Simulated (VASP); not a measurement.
Crystal: HfO2.

```xyz
3
Lattice="0.0000 2.5575 2.5575 2.5575 0.0000 2.5575 2.5575 2.5575 0.0000" Properties=species:S:1:pos:R:3 pbc="T T T"
Hf    0.0000    0.0000    0.0000
O     1.2788    1.2788    1.2788
O     3.8363    3.8363    3.8363
```

```yaml
Program: VASP 6.6.1
Task: relaxation of cell and atoms
Functional: LDA
Potentials_or_basis: VASP PAW LDA potentials, release 64 (Hf_pv, O)
Cutoff: 600 eV
k_mesh: 6 × 6 × 6
Occupations: gaussian, width 0.1 eV
Spin: no spin polarisation
```

At the start: pressure -19.6 GPa; volume 11.15 Å³/atom.

Problem. How do energy, volume and symmetry change on relaxing?

Solution. Over 4 steps the energy falls by 56.5 meV/atom and the volume is 10.30 Å³/atom (-7.7 %); space group Fm-3m (No. 225, to 0.1 Å) before and after.

The path:
| step | energy change (eV) | largest force (eV/Å) | pressure (GPa) | volume (Å³) |
| --- | --- | --- | --- | --- |
| 1 | 0.0000 | 0.0000 | -19.58 | 33.46 |
| 2 | 0.3008 | 0.0000 | 46.77 | 27.28 |
| 3 | -0.1691 | 0.0000 | -0.80 | 30.96 |
| 4 | -0.1694 | 0.0000 | -0.13 | 30.89 |

Final structure:
```cif
data_structure
_symmetry_space_group_name_H-M 'P 1'
_symmetry_Int_Tables_number 1
_cell_length_a 3.5218
_cell_length_b 3.5218
_cell_length_c 3.5218
_cell_angle_alpha 60.000
_cell_angle_beta 60.000
_cell_angle_gamma 60.000
_cell_volume 30.89
loop_
_atom_site_label
_atom_site_type_symbol
_atom_site_fract_x
_atom_site_fract_y
_atom_site_fract_z
_atom_site_occupancy
Hf1 Hf 0.00000 0.00000 0.00000 1
O1 O 0.25000 0.25000 0.25000 1
O2 O 0.75000 0.75000 0.75000 1
```

Timing: the LDA cell relaxation behind this (3 atoms in its input) took 53 s of wall time on one MPI rank of Intel Xeon 8481C. The command was `mpirun -np 1 vasp_std > vasp.out`. The host was shared with other jobs, which can slow a run.
